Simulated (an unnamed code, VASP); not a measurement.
**One calculation of Al8CN8O, two programs**

```
Al N O C
1.0
     6.21788    0.00000    0.00000
     0.00000    4.97781    0.00000
     0.00000    0.00000   22.51124
Al N O C
8 8 1 1
Direct
  0.00000 0.99844 0.17769
  0.50000 0.99844 0.17769
  0.25000 0.49844 0.21756
  0.75000 0.49844 0.21756
  0.25000 0.99271 0.30223
  0.75000 0.99271 0.30223
  0.00000 0.46407 0.32735
  0.50000 0.46407 0.32735
  0.00000 0.61656 0.17769
  0.50000 0.61656 0.17769
  0.25000 0.11656 0.21756
  0.75000 0.11656 0.21756
  0.25000 0.61445 0.30097
  0.75000 0.61445 0.30097
  0.00000 0.11093 0.33589
  0.50000 0.11093 0.33589
  0.00000 0.36093 0.46471
  0.00000 0.36093 0.51580
```

Alike in both runs: task single point; functional PBE; dispersion D3(BJ); k mesh 5 × 6 × 1; occupations gaussian, width 0.05 eV; no spin polarisation.

|  | VASP | unnamed code |
| --- | --- | --- |
| version | VASP 6.6.1 | unnamed code |
| potentials or method | VASP PAW PBE potentials, release 64 (Al, N, O, C) | scalar-relativistic, plane waves, PAW |
| plane-wave cutoff (eV) | 520 | 420 |
| valence electrons in the cell | 74 | 74 |

|  | VASP | unnamed code | unnamed code less VASP |
| --- | --- | --- | --- |
| gap on the k mesh at the Fermi level (eV) | 1.44 | 1.45 | +0.008 |
| least direct gap on the mesh (eV) | 1.46 | 1.46 | +0.005 |
| rms of the force components (eV/Å) | 0.722 | 0.768 | +0.0460 |

Noted on VASP's run: the standard files for N, O and F lose accuracy on very short bonds.

How long it took:

|  | VASP | unnamed code |
| --- | --- | --- |
| wall time | not given | 30 s |
| run on | 1 core | 1 thread |
| processor | Intel Xeon Platinum 8488C (Sapphire Rapids) | AMD EPYC 9R45 (Zen 5) |
| launch command | `mpirun -np 1 vasp_std > vasp.out` | `dft run input.yaml --threads 1 --pin off --max-ram 3072MiB --backend cpu --events-out ev --progress --plain --runs-dir out` |

Each time is that of a single run on a host shared with other jobs, which can slow it. A time includes anything else that the run computed. The unnamed code was a development build. These times show the scale of the cost.
